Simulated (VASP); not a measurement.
Set up this calculation in VASP 6.6.1, as the native input.

```yaml
Task: single point
Functional: PBE
Dispersion: D3(BJ)
Potentials_or_basis: VASP PAW PBE potentials, release 64 (P, N)
Cutoff: 600 eV
k_mesh: 6 × 6 × 4
Occupations: gaussian, width 0.1 eV
Spin: no spin polarisation
Dipole_correction: no
Further_INCAR_settings: ALGO = Normal; EDIFF = 1e-06; NBANDS = 12
```

The structure of PN lies in POSCAR:

```
PN
1.0
    2.6164674996      0.0000000000      0.0000000000
    0.0000000000      2.6164674996      0.0000000000
    0.0000000000      0.0000000000      2.7179049635
P N
1 1
Direct
    0.0000000000      0.0000000000      0.0000000000
    0.5000000000      0.5000000000      0.5000000000
```

The cell was generated, and may not be a known phase.

The input as run:

INCAR

```
ALGO = Normal
EDIFF = 1E-6
ENCUT = 600
GGA = PE
GGA_COMPAT = False
ISIF = 2
ISMEAR = 0
IVDW = 12
LASPH = True
LCHARG = False
LREAL = False
LWAVE = False
NBANDS = 12
NELM = 120
PREC = Accurate
SIGMA = 0.1
```

KPOINTS

```
k-points
0
Gamma
  6 6 4
```

Potentials or basis: VASP PAW PBE potentials, release 64 (P, N).

Run with:

```sh
$ cat potpaw_PBE.64/P/POTCAR potpaw_PBE.64/N/POTCAR > POTCAR
$ mpirun -np 1 vasp_std > vasp.out
```

It gave:

* Pressure: -0.4 GPa
* Band gap on the k mesh: zero (bands 5 and 6 overlap by 4.67 eV)
* Dispersion energy per atom: -0.355 eV

Caveat: the k points lie up to 0.58 Å⁻¹ apart, too coarse for converged energies and pressures of a metal.

Wall time 4.5 s on 1 thread of Intel Xeon 8259CL, on a shared host, peak memory 0.15 GiB.
